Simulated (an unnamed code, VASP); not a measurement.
# HfS2: VASP beside the unnamed code

```
CELL_PARAMETERS angstrom
3.52139 0.00000 0.00000
-1.76069 3.04961 0.00000
0.00000 0.00000 5.70201
ATOMIC_POSITIONS crystal
Hf 0.00000 0.00000 0.00000
S 0.33333 0.66667 0.25886
S 0.66667 0.33333 0.74114
```

Change from the starting cell: hydrostatic strain -3.0%.

Alike in both runs: task single point; functional HSE06; k mesh 6 × 6 × 4; no spin polarisation.

|  | VASP | unnamed code |
| --- | --- | --- |
| version | VASP 6.6.1 | unnamed code |
| potentials or method | VASP PAW PBE potentials, release 64 (Hf_pv, S) | plane waves, PAW |
| plane-wave cutoff (eV) | 400 | 420 |
| occupations | gaussian, width 0.01 eV | fixed |
| valence electrons in the cell | 22 | 38 |

|  | VASP | unnamed code | unnamed code less VASP |
| --- | --- | --- | --- |
| gap on the k mesh at the Fermi level (eV) | 1.38 | 1.38 | +0.008 |
| pressure (GPa) | 5.2 | 6.7 | +1.52 |
| traceless stress, the component that is largest in VASP (GPa) | -2.52 | -2.74 | -0.220 |
| rms of the force components (eV/Å) | 0.091 | 0.020 | -0.0710 |

Atom by atom the forces differ by 0.071 eV/Å (rms over components). VASP's potentials hold 22 valence electrons a cell and the unnamed code's 38, so a difference there can come from the potentials and not from the codes. The unnamed code's warnings: stress exchange threshold loose, stress scf threshold loose.

Neither program's run includes spin-orbit coupling.

Run times:

- unnamed code: 32 s of wall time on 1 NVIDIA H100 GPU, with 2 threads of an AMD EPYC 7R13 (Zen 3).

Each run was timed once on a shared host, so it is rough. A time includes anything else that the run computed. The unnamed code was a development build. These times show the scale of the cost.
